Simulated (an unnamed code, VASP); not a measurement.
One calculation of Si3O, two programs

```
Si O
1.0
     3.56156    0.00243   -0.01167
     0.12945    4.30541   -0.04348
     0.49158    1.60205    8.85012
Si O
6 2
Direct
  0.53281 0.16113 0.75764
  0.61146 0.72954 0.31905
  0.04145 0.78708 0.75703
  0.66691 0.27452 0.19117
  0.57641 0.64394 0.59189
  0.35667 0.45429 0.95438
  0.09839 0.24941 0.10149
  0.11590 0.70009 0.32734
```

Change from the starting cell: the structure that the rattled Cu3Au (L1_2) type (Pm-3m, No. 221) fell into.

Alike in both runs: functional PBE; k mesh 10 × 10 × 4; occupations gaussian, width 0.1 eV; no spin polarisation.

The unnamed code relaxed the structure, and its values are those at the end. VASP's run is a single point on that final structure, the one shown.

|  | VASP | unnamed code |
| --- | --- | --- |
| version | VASP 6.6.1 | unnamed code |
| potentials or method | VASP PAW PBE potentials, release 64 (Si, O) | scalar-relativistic, plane waves, PAW |
| plane-wave cutoff (eV) | 520 | 420 |
| valence electrons in the cell | 36 | 36 |

The unnamed code gave:

* gap on the k mesh at the Fermi level (eV): none
* pressure (GPa): 0.0
* rms of the force components (eV/Å): 0.002

Estimate VASP's values.

gap on the k mesh at the Fermi level (eV): none; pressure (GPa): 0.0; rms of the force components (eV/Å): 0.013.

A gap of «none» marks a metal or a gap that the smearing closes. The functional is the same, so the differences come from potentials, cutoffs and numerics.

How long it took:

|  | unnamed code | VASP |
| --- | --- | --- |
| wall time | 9.5 min | not given |
| run on | 1 thread | 1 core |
| processor | Intel Xeon Platinum 8488C (Sapphire Rapids) | virtual AMD Turin |
| launch command | `dft run input.yaml --threads 1 --pin off --max-ram 2560MiB --backend cpu --events-out ev --progress --plain --runs-dir out` | `mpirun -np 1 vasp_std > vasp.out` |

Each run was timed once on a host shared with other jobs, which can slow it. The unnamed code's time covers its whole relaxation, of 11 steps. The unnamed code was a development build.
